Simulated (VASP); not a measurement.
# Te (P3_121) in VASP: single point with PBEsol

Aim: the single point of Te with PBEsol.

All numbers are computed with VASP 6.6.1; they aren't measurements. Logs are shortened: lines on timing, memory, paths and dates and some standing lists are left out, and cuts for length are marked.

## 1. The cell of the first run

Symmetry: P3_121, No. 152, trigonal system. The conventional cell has a = 4.454 Å, b = 4.454 Å, c = 5.924 Å, α = 90.00°, β = 90.00°, γ = 120.00°. Within 3.8 Å of Te (site symmetry 2) lie 6 Te at 2.86 to 3.47 Å.

## 2. Single point, PBEsol

File INCAR:

```
  ALGO = Normal
  EDIFF = 1E-6
  ENCUT = 520
  GGA = PS
  ISIF = 2
  ISMEAR = -1
  LASPH = T
  LCHARG = F
  LREAL = F
  LWAVE = F
  NBANDS = 16
  NELM = 100
  PREC = Accurate
  SIGMA = 0.03
```

File KPOINTS:

```
k-points
0
Gamma
  4 4 3
```

File POSCAR:

```
Te
1.0
    4.4540000000      0.0000000000      0.0000000000
   -2.2270000000      3.8572771485      0.0000000000
    0.0000000000      0.0000000000      5.9240000000
Te
3
Direct
    0.7310000000      0.7310000000      0.0000000000
    0.0000000000      0.2690000000      0.6666666667
    0.2690000000      0.0000000000      0.3333333333
```

Potentials or basis: VASP PAW PBE potentials, release 64 (Te).

On the command line:

```console
cat potpaw_PBE.64/Te/POTCAR > POTCAR
mpirun -np 1 vasp_std > vasp.out
```

OUTCAR:

```text
EDIFF = 1E-6
   ENCUT = 520
   GGA = PS
   ISIF = 2
   ISMEAR = -1
   LASPH = T
   LREAL = F
   NELM = 100
   PREC = Accurate

 ion  position               nearest neighbor table
   1  0.731  0.731  0.000-   3 2.86   2 2.86   3 3.47   2 3.47   2 3.47   3 3.47
   2  0.000  0.269  0.667-   1 2.86   3 2.86   1 3.47   1 3.47   3 3.47   3 3.47
   3  0.269  0.000  0.333-   1 2.86   2 2.86   1 3.47   1 3.47   2 3.47   2 3.47

  LATTYP: Found a hexagonal cell.
 ALAT       =     4.4540000000
 C/A-ratio  =     1.3300404131

  Lattice vectors:

 A1 = (   4.4540000000,   0.0000000000,   0.0000000000)
 A2 = (  -2.2270000000,   3.8572771485,   0.0000000000)
 A3 = (   0.0000000000,   0.0000000000,   5.9240000000)

Analysis of symmetry for initial positions (statically):
=====================================================================
 Subroutine PRICEL returns:
 Original cell was already a primitive cell.

 Routine SETGRP: Setting up the symmetry group for a
 hexagonal supercell.

 Subroutine GETGRP returns: Found  6 space group operations
 (whereof  2 operations were pure point group operations)
 out of a pool of 24 trial point group operations.

The static configuration has the point symmetry C_2 .
 The point group associated with its full space group is D_3 .

Analysis of symmetry for dynamics (positions and initial velocities):
=====================================================================
 Subroutine PRICEL returns:
 Original cell was already a primitive cell.

 Routine SETGRP: Setting up the symmetry group for a
 hexagonal supercell.

 Subroutine GETGRP returns: Found  6 space group operations
 (whereof  2 operations were pure point group operations)
 out of a pool of 24 trial point group operations.

The dynamic configuration has the point symmetry C_2 .
 The point group associated with its full space group is D_3 .

 Subroutine INISYM returns: Found  6 space group operations
 (whereof  2 operations are pure point group operations),
 and found     1 'primitive' translations

----------------------------------------------------------------------------------------

                                     Primitive cell

[... 71 lines left out ...]
   LNONCOLLINEAR =      F non collinear calculations
   LSORBIT =      F    spin-orbit coupling
   LASPH  =      T    aspherical Exc in radial PAW
   ENCUT  =  520.0 eV  38.22 Ry    6.18 a.u.   8.28  8.28 11.01*2*pi/ulx,y,z
   NELM   =    100;   NELMIN=  2; NELMDL= -5     # of ELM steps
   EDIFF  = 0.1E-05   stopping-criterion for ELM
   LREAL  =      F    real-space projection
   EDIFFG = 0.1E-04   stopping-criterion for IOM
   NSW    =      0    number of steps for IOM
   IBRION =     -1    ionic relax: 0-MD 1-quasi-New 2-CG
   NFREE  =      0    steps in history (QN), initial steepest desc. (CG)
   ISIF   =      2    stress and relaxation
   ISYM   =      2    0-nonsym 1-usesym 2-fastsym
   POTIM  = 0.5000    time-step for ionic-motion
   TEBEG  =    0.0;   TEEND  =   0.0 temperature during run
   PSTRESS=    0.0 pullay stress
   NELECT =      18.0000    total number of electrons
   NUPDOWN=      -1.0000    fix difference up-down
   EMIN   =  10.00;   EMAX   =-10.00  energy-range for DOS
   EFERMI =   0.00;   METHOD = LEGACY
   ISMEAR =    -1;   SIGMA  =   0.03  broadening in eV -4-tet -1-fermi 0-gaus
   EFERMI_NEDOS =   21; number of points for ismear=-14 and -15
   IALGO  =     38    algorithm
   IMIX   =      4    mixing-type and parameters
     AMIX     =   0.40;   BMIX     =  1.00
     AMIX_MAG =   1.60;   BMIX_MAG =  1.00
  volume/ion in A,a.u.               =      33.93       228.94
  Fermi-wavevector in a.u.,A,eV,Ry     =   0.918933  1.736531 11.489263  0.844437
  Thomas-Fermi vector in A             =   2.044070
   LORBIT       =      0    0 simple, 1 ext, 2 COOP (PROOUT), +10 PAW based schemes
   GGA     = PS    functional components
   LHFCALC =     F    Hartree Fock is set to
   AEXX    =    0.0000 exact exchange contribution
   IVDW    =     0    specifies the selected vdW correction
   LEPSILON=     F    determine dielectric tensor
   LRPA    =     F    only Hartree local field effects (RPA)
 non-spin polarized calculation
  energy-cutoff  :      520.00
  volume of cell :      101.78
 maximum number of plane-waves:      2758
 NGX is ok and might be reduce to    36

 number of electron      17.9999999 magnetization

 Free energy of the ion-electron system (eV)
  ---------------------------------------------------
  ext. energy  EPLUGINS =         0.00000000
  ---------------------------------------------------
  free energy    TOTEN  =       -10.51232300 eV

  energy without entropy =      -10.51232243  energy(sigma->0) =      -10.51232271

 E-fermi :   5.9654     XC(G=0):  -9.2268

 val. band max:        5.5611528898   @ k =   0.2500   0.2500   0.3333
 cond. band min:       6.3178178634   @ k =   0.0000   0.0000   0.3333
 fundamental gap:      0.7566649736
 Fermi energy:         5.9654089379

 k-point     1 :       0.0000    0.0000    0.0000
  band No.  band energies     occupation
      1      -7.8164      2.00000
      2      -4.5089      2.00000
      3      -4.5089      2.00000
      4       2.7567      2.00000
      5       3.0677      2.00000
      6       3.0677      2.00000
[... 148 lines left out ...]
      3      -4.1414      2.00000
      4       0.6395      2.00000
      5       1.1354      2.00000
      6       1.7384      2.00000
[... 8 lines left out ...]
     15      12.4284      0.00000
     16      13.3189      0.00000

------------------------ aborting loop because EDIFF is reached ----------------------------------------

  FORCE on cell =-STRESS in cart. coord.  units (eV):
  Direction    XX          YY          ZZ          XY          YZ          ZX
  --------------------------------------------------------------------------------------
  -------------------------------------------------------------------------------------
  Total       -0.4571949     -0.4571949     -0.5075148     -0.0000000     -0.0000000      0.0000000
  in kB       -7.1972384     -7.1972384     -7.9893825     -0.0000000     -0.0000000      0.0000000
  external PRESSURE =      -7.4612864 kB  Pullay stress =       0.0000000 kB

 VOLUME and BASIS-vectors are now :
 -----------------------------------------------------------------------------
  energy-cutoff  :      520.00
  volume of cell :      101.78
      direct lattice vectors                 reciprocal lattice vectors
     4.454000000  0.000000000  0.000000000     0.224517288  0.129625117  0.000000000
    -2.227000000  3.857277149  0.000000000     0.000000000  0.259250233  0.000000000
     0.000000000  0.000000000  5.924000000     0.000000000  0.000000000  0.168804862

 POSITION                                       TOTAL-FORCE (eV/Angst)
 -----------------------------------------------------------------------------------
      1.62794      2.81967      0.00000        -0.057927     -0.100333     -0.000000
     -0.59906      1.03761      3.94933        -0.057927      0.100333      0.000000
      1.19813      0.00000      1.97467         0.115854      0.000000     -0.000000
 -----------------------------------------------------------------------------------
    total drift:                               -0.000000     -0.000000      0.000000

  FREE ENERGIE OF THE ION-ELECTRON SYSTEM (eV)
  ---------------------------------------------------
  free  energy   TOTEN  =       -10.5123230037 eV

  energy  without entropy=      -10.5123224258  energy(sigma->0) =      -10.51232271
```

Run time: 17 s. Hardware: 1 thread of Intel Xeon Platinum 8559C (Emerald Rapids), shared host; peak memory 0.22 GiB.

What came out:

```
Free energy            : -10.5123 eV
Pressure               : -0.7 GPa
Largest force          : 0.116 eV/Å
Band gap on the k mesh : 0.76 eV (least direct gap 0.98 eV)
```

Forces on the atoms (eV/Å):
```
Te  -0.058 -0.100  0.000
Te  -0.058  0.100  0.000
Te   0.116  0.000  0.000
```

Stress tensor (GPa, compression positive):
```
-0.72  0.00  0.00
 0.00 -0.72  0.00
 0.00  0.00 -0.80
```

Caveat: the PAW data sets were made with another functional, which shifts forces and pressure a little; spin-orbit coupling is left out, which moves the levels of the heavy elements. A k mesh can miss the band edges.
